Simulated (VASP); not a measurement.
# Sc4BP3 (P6/mmm) in VASP: single point with PBE

Aim: the single point of Sc4BP3 with PBE.

Program: VASP 6.6.1. These are calculated values, not measurements. Logs are shortened: lines on timing, memory, paths and dates and some standing lists are left out, and cuts for length are marked.

### 1 The cell of the first run

Symmetry: P6/mmm, No. 191, hexagonal system. Conventional cell: a = 5.870 Å, b = 5.870 Å, c = 6.993 Å, α = 90.00°, β = 90.00°, γ = 120.00°. Sc (site symmetry 3m) has 3 P at 2.50 Å and 4 Sc at 3.32 to 3.39 Å within 3.4 Å. B (site symmetry 6/mmm) has 6 P at 2.94 Å and 12 Sc at 3.85 Å within 3.9 Å. Within 3.3 Å of P (site symmetry mmm) lie 4 Sc at 2.50 Å and 4 P at 2.94 Å and 2 B at 2.94 Å.

The cell was generated, and may not be a known phase.

### 2 Single point, PBE

Contents of INCAR:

```
PREC = Accurate
ENCUT = 500
EDIFF = 1E-6
ISMEAR = 0
SIGMA = 0.2
LREAL = False
LASPH = True
NELM = 120
ALGO = Normal
ISIF = 2
LWAVE = False
LCHARG = True
GGA = PE
LELF = True
LVHAR = True
NBANDS = 41
GGA_COMPAT = False
```

Contents of KPOINTS:

```
regular mesh
0
Gamma
  4 4 2
```

Contents of POSCAR:

```
Sc4BP3
1.0
    5.8703209165      0.0000000000      0.0000000000
   -2.9351604582      5.0838470420      0.0000000000
    0.0000000000      0.0000000000      6.9934200881
Sc B P
4 1 3
Direct
    0.3333333333      0.6666666667      0.2625656359
    0.6666666667      0.3333333333      0.2625656359
    0.6666666667      0.3333333333      0.7374343641
    0.3333333333      0.6666666667      0.7374343641
    0.0000000000      0.0000000000      0.0000000000
    0.5000000000      0.0000000000      0.0000000000
    0.0000000000      0.5000000000      0.0000000000
    0.5000000000      0.5000000000      0.0000000000
```

Potentials or basis: VASP PAW PBE potentials, release 64 (Sc_sv, B, P).

On the command line:

```sh
cat potpaw_PBE.64/Sc_sv/POTCAR potpaw_PBE.64/B/POTCAR potpaw_PBE.64/P/POTCAR > POTCAR
mpirun -np 1 vasp_std > vasp.out
```

OUTCAR:

```text
PREC = Accurate
   ENCUT = 500
   EDIFF = 1E-6
   ISMEAR = 0
   LREAL = False
   LASPH = True
   NELM = 120
   ISIF = 2
   GGA = PE

 ion  position               nearest neighbor table
   1  0.333  0.667  0.263-   6 2.50   7 2.50   8 2.50   4 3.32   2 3.39   2 3.39   2 3.39
   2  0.667  0.333  0.263-   6 2.50   7 2.50   8 2.50   3 3.32   1 3.39   1 3.39   1 3.39
   3  0.667  0.333  0.737-   6 2.50   7 2.50   8 2.50   2 3.32   4 3.39   4 3.39   4 3.39
   4  0.333  0.667  0.737-   6 2.50   7 2.50   8 2.50   1 3.32   3 3.39   3 3.39   3 3.39
   5  0.000  0.000  0.000-
   6  0.500  0.000  0.000-   1 2.50   2 2.50   3 2.50   4 2.50   8 2.94   8 2.94   7 2.94   7 2.94

   7  0.000  0.500  0.000-   1 2.50   2 2.50   3 2.50   4 2.50   6 2.94   6 2.94   8 2.94   8 2.94

   8  0.500  0.500  0.000-   1 2.50   2 2.50   3 2.50   4 2.50   6 2.94   6 2.94   7 2.94   7 2.94

  LATTYP: Found a hexagonal cell.
 ALAT       =     5.8703209165
 C/A-ratio  =     1.1913181899

  Lattice vectors:

 A1 = (   5.8703209165,   0.0000000000,   0.0000000000)
 A2 = (  -2.9351604582,   5.0838470420,   0.0000000000)
 A3 = (   0.0000000000,   0.0000000000,   6.9934200881)

Analysis of symmetry for initial positions (statically):
=====================================================================
 Subroutine PRICEL returns:
 Original cell was already a primitive cell.

 Routine SETGRP: Setting up the symmetry group for a
 hexagonal supercell.

 Subroutine GETGRP returns: Found 24 space group operations
 (whereof 24 operations were pure point group operations)
 out of a pool of 24 trial point group operations.

The static configuration has the point symmetry D_6h.

Analysis of symmetry for dynamics (positions and initial velocities):
=====================================================================
 Subroutine PRICEL returns:
 Original cell was already a primitive cell.

 Routine SETGRP: Setting up the symmetry group for a
 hexagonal supercell.

 Subroutine GETGRP returns: Found 24 space group operations
 (whereof 24 operations were pure point group operations)
 out of a pool of 24 trial point group operations.

The dynamic configuration has the point symmetry D_6h.

 Subroutine INISYM returns: Found 24 space group operations
 (whereof 24 operations are pure point group operations),
 and found     1 'primitive' translations

----------------------------------------------------------------------------------------
[... 94 lines left out ...]
   ISIF   =      2    stress and relaxation
   ISYM   =      2    0-nonsym 1-usesym 2-fastsym
   POTIM  = 0.5000    time-step for ionic-motion
   TEBEG  =    0.0;   TEEND  =   0.0 temperature during run
   PSTRESS=    0.0 pullay stress
   NELECT =      62.0000    total number of electrons
   NUPDOWN=      -1.0000    fix difference up-down
   EMIN   =  10.00;   EMAX   =-10.00  energy-range for DOS
   EFERMI =   0.00;   METHOD = LEGACY
   ISMEAR =     0;   SIGMA  =   0.20  broadening in eV -4-tet -1-fermi 0-gaus
   EFERMI_NEDOS =   21; number of points for ismear=-14 and -15
   IALGO  =     38    algorithm
   IMIX   =      4    mixing-type and parameters
     AMIX     =   0.40;   BMIX     =  1.00
     AMIX_MAG =   1.60;   BMIX_MAG =  1.00
  volume/ion in A,a.u.               =      26.09       176.06
  Fermi-wavevector in a.u.,A,eV,Ry     =   1.092339  2.064221 16.234531  1.193204
  Thomas-Fermi vector in A             =   2.228602
   LORBIT       =      0    0 simple, 1 ext, 2 COOP (PROOUT), +10 PAW based schemes
   GGA     = PE    functional components
   LHFCALC =     F    Hartree Fock is set to
   AEXX    =    0.0000 exact exchange contribution
   IVDW    =     0    specifies the selected vdW correction
   LEPSILON=     F    determine dielectric tensor
   LRPA    =     F    only Hartree local field effects (RPA)
 non-spin polarized calculation
 Gauss-broadening in eV      SIGMA  =   0.20
  energy-cutoff  :      500.00
  volume of cell :      208.71
 maximum number of plane-waves:      5329
 NGX is ok and might be reduce to    48

 number of electron      62.0000005 magnetization

 Free energy of the ion-electron system (eV)
  ---------------------------------------------------
  ext. energy  EPLUGINS =         0.00000000
  ---------------------------------------------------
  free energy    TOTEN  =       -45.00357958 eV

  energy without entropy =      -44.87142306  energy(sigma->0) =      -44.93750132

 E-fermi :   2.8354     XC(G=0):  -8.6736

 val. band max:        2.8149947283   @ k =   0.0000   0.0000   0.0000
 cond. band min:       2.9537120938   @ k =   0.2500   0.2500   0.5000
 fundamental gap:      0.1387173655
 Fermi energy:         2.8353703775

 k-point     1 :       0.0000    0.0000    0.0000
  band No.  band energies     occupation
      1     -46.8476      2.00000
      2     -46.8362      2.00000
      3     -46.8274      2.00000
      4     -46.8167      2.00000
      5     -25.5990      2.00000
      6     -25.5750      2.00000
[... 341 lines left out ...]
     40       4.6747      0.00000
     41       5.0087      0.00000

------------------------ aborting loop because EDIFF is reached ----------------------------------------

  FORCE on cell =-STRESS in cart. coord.  units (eV):
  Direction    XX          YY          ZZ          XY          YZ          ZX
  --------------------------------------------------------------------------------------
  -------------------------------------------------------------------------------------
  Total        0.2845439      0.2845439      0.5001859      0.0000000      0.0000000      0.0000000
  in kB        2.1843184      2.1843184      3.8397068      0.0000000      0.0000000      0.0000000
  external PRESSURE =       2.7361145 kB  Pullay stress =       0.0000000 kB

 VOLUME and BASIS-vectors are now :
 -----------------------------------------------------------------------------
  energy-cutoff  :      500.00
  volume of cell :      208.71
      direct lattice vectors                 reciprocal lattice vectors
     5.870320916  0.000000000  0.000000000     0.170348438  0.098350717  0.000000000
    -2.935160458  5.083847042  0.000000000     0.000000000  0.196701433  0.000000000
     0.000000000  0.000000000  6.993420088     0.000000000  0.000000000  0.142991553

 POSITION                                       TOTAL-FORCE (eV/Angst)
 -----------------------------------------------------------------------------------
     -0.00000      3.38923      1.83623        -0.000000     -0.000000      0.112388
      2.93516      1.69462      1.83623         0.000000     -0.000000      0.112388
      2.93516      1.69462      5.15719         0.000000      0.000000     -0.112388
     -0.00000      3.38923      5.15719        -0.000000      0.000000     -0.112388
      0.00000      0.00000      0.00000         0.000000     -0.000000      0.000000
      2.93516      0.00000      0.00000         0.000000     -0.000000      0.000000
     -1.46758      2.54192      0.00000         0.000000     -0.000000      0.000000
      1.46758      2.54192      0.00000         0.000000     -0.000000      0.000000
 -----------------------------------------------------------------------------------
    total drift:                               -0.000000      0.000000     -0.000000

  FREE ENERGIE OF THE ION-ELECTRON SYSTEM (eV)
  ---------------------------------------------------
  free  energy   TOTEN  =       -45.0035795816 eV

  energy  without entropy=      -44.8714230586  energy(sigma->0) =      -44.93750132
```

OSZICAR:

```text
N       E                     dE             d eps       ncg     rms          rms(c)
DAV:   1     0.106872149375E+04    0.10687E+04   -0.25813E+04   656   0.139E+03
DAV:   2     0.845428789174E+02   -0.98418E+03   -0.96539E+03   896   0.618E+02
DAV:   3    -0.443754301732E+02   -0.12892E+03   -0.12354E+03  1118   0.256E+02
DAV:   4    -0.529694526290E+02   -0.85940E+01   -0.82112E+01  1104   0.620E+01
DAV:   5    -0.532329612227E+02   -0.26351E+00   -0.26037E+00  1112   0.126E+01    0.174E+01
DAV:   6    -0.463055696856E+02    0.69274E+01   -0.87697E+01  1031   0.450E+01    0.810E+00
DAV:   7    -0.451207592577E+02    0.11848E+01   -0.91735E+00  1159   0.210E+01    0.519E+00
DAV:   8    -0.450103495508E+02    0.11041E+00   -0.75430E-01  1072   0.637E+00    0.103E+00
DAV:   9    -0.450034866797E+02    0.68629E-02   -0.39634E-02  1072   0.122E+00    0.437E-01
DAV:  10    -0.450033889763E+02    0.97703E-04   -0.92789E-03  1112   0.692E-01    0.215E-01
DAV:  11    -0.450036262002E+02   -0.23722E-03   -0.22962E-03  1096   0.234E-01    0.632E-02
DAV:  12    -0.450035783462E+02    0.47854E-04   -0.40516E-04  1080   0.130E-01    0.189E-02
DAV:  13    -0.450035774753E+02    0.87089E-06   -0.77898E-05  1056   0.465E-02    0.954E-03
DAV:  14    -0.450035791167E+02   -0.16413E-05   -0.13336E-05   815   0.229E-02    0.486E-03
DAV:  15    -0.450035795816E+02   -0.46496E-06   -0.10517E-06   608   0.886E-03
   1 F= -.45003580E+02 E0= -.44937501E+02  d E =-.132157E+00
```

It took 4 min on 1 thread of Intel Xeon 8481C, shared host; peak memory 0.36 GiB.

Results:

* Free energy: -45.0036 eV
* Pressure: 0.3 GPa
* Largest force: 0.112 eV/Å
* Band gap on the k mesh: zero (bands 31 and 32 overlap by 0.84 eV)

Forces on the atoms (eV/Å):
```
Sc   0.000  0.000  0.112
Sc   0.000  0.000  0.112
Sc   0.000  0.000 -0.112
Sc   0.000  0.000 -0.112
B    0.000  0.000  0.000
P    0.000  0.000  0.000
P    0.000  0.000  0.000
P    0.000  0.000  0.000
```

Stress tensor (GPa, compression positive):
```
0.22 0.00 0.00
0.00 0.22 0.00
0.00 0.00 0.38
```

Levels at points of the mesh, in eV from the Fermi level:
```tsv
k point	band 27	band 28	band 29	band 30	band 31	band 32	band 33	band 34	band 35	band 36
(0.00, 0.00, 0.00)	-1.98	-0.09	-0.09	-0.02	0.23	0.23	1.01	1.01	1.29	1.72
(0.50, 0.00, 0.00)	-2.06	-1.13	-1.03	-0.37	-0.25	0.24	0.44	0.84	1.06	1.27
(0.00, 0.00, 0.50)	-0.62	-0.43	0.25	0.25	0.39	0.39	0.71	0.71	0.89	0.96
(0.50, 0.00, 0.50)	-2.03	-0.86	-0.81	-0.53	-0.38	0.18	0.21	1.02	1.10	1.13
```

Caveat: the k points lie up to 0.45 Å⁻¹ apart, too coarse for converged energies and pressures of a metal.

The gap in the log of VASP goes by the Fermi energy; the results here count the filled bands.